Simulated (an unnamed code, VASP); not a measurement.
BAs: VASP beside the unnamed code

```
B As
1.0
     0.00000    2.34233    2.37820
     2.34233    0.00000    2.37820
     2.34233    2.34233    0.00000
B As
1 1
Direct
  0.00000 0.00000 0.00000
  0.25000 0.25000 0.25000
```

Change from the starting cell: strained cell.

Alike in both runs: task relaxation of the atoms; functional LDA; k mesh 8 × 8 × 8; occupations gaussian, width 0.02 eV; no spin polarisation.

|  | VASP | unnamed code |
| --- | --- | --- |
| version | VASP 6.6.1 | unnamed code |
| potentials or method | VASP PAW LDA potentials, release 64 (B, As) | scalar-relativistic, plane waves, PAW |
| plane-wave cutoff (eV) | 450 | 420 |
| valence electrons in the cell | 8 | 18 |

```csv
,VASP,unnamed code,unnamed code less VASP
"gap on the k mesh at the Fermi level, each at its own relaxed structure (eV)",0.98,0.99,+0.009
```

The unnamed code warns that its potentials were made for another functional, while VASP's fit it. LDA's correlation is that of Perdew and Zunger in VASP and of Perdew and Wang (1992) in the unnamed code. VASP's potentials hold 8 valence electrons a cell and the unnamed code's 18, so a difference there can come from the potentials and not from the codes. The unnamed code's warnings: stress scf threshold loose.

Noted on VASP's run: the relaxation stopped at its first step, so nothing moved.

Time and hardware:

- unnamed code: 3.4 s of wall time on 3 threads of an Intel Xeon at 2.6 GHz (Ice Lake), started by `dft run input.yaml --threads 3 --pin off --max-ram 6144MiB --backend cpu --events-out ev --progress --plain --runs-dir out`.

Each run was timed once on a host shared with other jobs, which can slow it. The unnamed code's time covers its whole relaxation. The unnamed code was a development build. These times show the scale of the cost.
